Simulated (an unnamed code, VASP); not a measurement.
**TiC: VASP beside the unnamed code**

```
Ti C
1.0
     4.33278    0.00000    0.00000
     0.00000   -4.33278    0.00000
     0.00000    0.00000   -4.33278
Ti C
4 4
Cartesian
  0.0000 0.0000 0.0000
  2.1664 -2.1664 0.0000
  2.1664 0.0000 -2.1664
  0.0000 -2.1664 -2.1664
  2.1664 0.0000 0.0000
  0.0000 -2.1664 0.0000
  0.0000 0.0000 -2.1664
  2.1664 -2.1664 -2.1664
```

Alike in both runs: functional PBE; k mesh 8 × 8 × 8; occupations gaussian, width 0.1 eV; no spin polarisation.

The unnamed code relaxed the structure, and its values are those at the end. VASP's run is a single point on that final structure, the one shown.

```csv
,VASP,unnamed code
version,VASP 6.6.1,unnamed code
potentials or method,"VASP PAW PBE potentials, release 64 (Ti_sv, C)","scalar-relativistic, plane waves, PAW"
plane-wave cutoff (eV),520,420
valence electrons in the cell,64,64
```

```tsv
	VASP	unnamed code	unnamed code less VASP
gap on the k mesh at the Fermi level (eV)	none	none	-
pressure (GPa)	0.2	0.0	-0.22
```

A gap of «none» marks a metal or a gap that the smearing closes.

Cost of the runs:

- unnamed code: 16 s of wall time on 1 thread of an Arm Neoverse V1, started by `dft run input.yaml --threads 1 --pin off --max-ram 2560MiB --backend cpu --events-out ev --progress --plain --runs-dir out`.

Each time is that of a single run on a host shared with other jobs, which can slow it. The unnamed code's time covers its whole relaxation, of 2 steps. The unnamed code was a development build. These times show the scale of the cost.
